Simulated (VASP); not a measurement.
Here is a VASP 6.6.1 calculation.

The input INCAR:

```
SYSTEM = ZrTi3C4
  PREC = Accurate
  ENCUT = 600
  EDIFF = 1E-6
  ISMEAR = 0
  SIGMA = 0.1
  LREAL = .FALSE.
  LASPH = .TRUE.
  NELM = 80
  ALGO = Normal
  ISIF = 3
  LWAVE = .FALSE.
  LCHARG = .FALSE.
  GGA = PE
  IBRION = 2
  NSW = 90
  EDIFFG = -0.04
```

The input KPOINTS:

```
Automatic mesh
0
G
  4 4 6
  0 0 0
```

Contents of POSCAR:

```
ZrTi3C4
1.0
    3.3979412100     -4.8054145400      0.0000000000
    3.3979412100      4.8054145400      0.0000000000
    0.0000000000      0.0000000000      3.3979412100
Zr Ti C
1 3 4
Direct
    0.5000000000      0.5000000000      0.0000000000
    0.0000000000      0.0000000000      0.0000000000
    0.0000000000      0.5000000000      0.5000000000
    0.5000000000      0.0000000000      0.5000000000
    0.7500000000      0.2500000000      0.0000000000
    0.2500000000      0.7500000000      0.0000000000
    0.7500000000      0.7500000000      0.5000000000
    0.2500000000      0.2500000000      0.5000000000
```

Potentials or basis: VASP PAW PBE potentials, release 64 (Zr_sv, Ti_sv, C).

Command:

```console
$ cat potpaw_PBE.64/Zr_sv/POTCAR potpaw_PBE.64/Ti_sv/POTCAR potpaw_PBE.64/C/POTCAR > POTCAR
$ mpirun -np 1 vasp_std > vasp.out
```

(1) Estimate the space group after relaxing (to 0.1 Å).

(2) What does it give for the relaxed cell?

(3) Predict the band gap on the k mesh.

(4) Estimate the relaxed volume.

## Answers

(1) Cmmm (No. 65).

(2) a = 5.427 Å, b = 5.427 Å, c = 3.148 Å, α = 90.00°, β = 90.00°, γ = 109.38°.

(3) zero (bands 32 and 33 overlap by 1.13 eV).

(4) 10.93 Å³/atom.

Caveat: the volume moved by over 15 % at a fixed basis, so the end points are rough.

Run time: the PBE cell relaxation behind this (8 atoms in its input) needed 19 min of wall time on one MPI rank of Intel Xeon Platinum 8375C (Ice Lake). The host was shared with other jobs.
